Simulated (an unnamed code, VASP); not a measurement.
## KBr in VASP and in the unnamed code

The input INCAR:

```
SYSTEM = KBr
PREC = Accurate ; ENCUT = 600
EDIFF = 1E-6 ; ISMEAR = -1
SIGMA = 0.05 ; LREAL = .False.
LASPH = .True. ; NELM = 100
ALGO = Normal ; ISIF = 3
LWAVE = .False. ; LCHARG = .False.
GGA = PS ; IBRION = 2
NSW = 100 ; EDIFFG = -0.002
```

The input KPOINTS:

```
Automatic mesh
0
Gamma
  12 12 12
  0 0 0
```

POSCAR

```
KBr
1.0
    0.0000000000      3.3000000000      3.3000000000
    3.3000000000      0.0000000000      3.3000000000
    3.3000000000      3.3000000000      0.0000000000
K Br
1 1
Direct
    0.0000000000      0.0000000000      0.0000000000
    0.5000000000      0.5000000000      0.5000000000
```

Input for the unnamed code:

```yaml
crystal:
  lattice:
    - [0.0, 3.3, 3.3]
    - [3.3, 0.0, 3.3]
    - [3.3, 3.3, 0.0]
  atoms:
    - { symbol: K, position: [0.0, 0.0, 0.0] }
    - { symbol: Br, position: [0.5, 0.5, 0.5] }
kpoints:
  mp_grid: { grid: [12, 12, 12] }
scf:
  occupations: { method: fermi_dirac, width: 0.05 }
hamiltonian:
  xc: pbesol
  pseudopotentials: { kind: paw }
relax:
  f_tol: 0.002
  max_steps: 80
  cell: {}
output:
  forces: true
  stress: true
  write_density: true
  write_potential: true
  elf: true
  volumetric_format: npy
```

Alike in both runs: task relaxation of cell and atoms; functional PBEsol; k mesh 12 × 12 × 12; occupations fermi-dirac, width 0.05 eV; no spin polarisation.

|  | VASP | unnamed code |
| --- | --- | --- |
| version | VASP 6.6.1 | unnamed code |
| potentials or method | VASP PAW PBE potentials, release 64 (K_sv, Br) | PAW with the unnamed code's default frozen-core files, scalar-relativistic |
| plane-wave cutoff (eV) | 600 | 420 |
| valence electrons in the cell | 16 | 16 |

VASP gave:

```
gap on the k mesh at the Fermi level, each at its own relaxed structure (eV)  : 4.32
relaxed volume (Å³/atom)                                                      : 35.28
relaxed length of the cell vector where the two differ most in proportion (Å) : 4.639
```

Which values does the unnamed code return?

gap on the k mesh at the Fermi level, each at its own relaxed structure (eV): 4.34; relaxed volume (Å³/atom): 35.11; relaxed length of the cell vector where the two differ most in proportion (Å): 4.631.

VASP's potentials were made for PBE, not for PBEsol.

Cost of the runs:

- unnamed code: 14 s of wall time on 1 thread of an Arm Neoverse V1, started by `dft run input.yaml --threads 1 --pin off --max-ram 3072MiB --backend cpu --events-out ev --progress --plain --runs-dir out`.

Each time is that of a single run on a shared host, so it is rough. The unnamed code's time covers its whole relaxation, of 4 steps. The unnamed code was a development build.
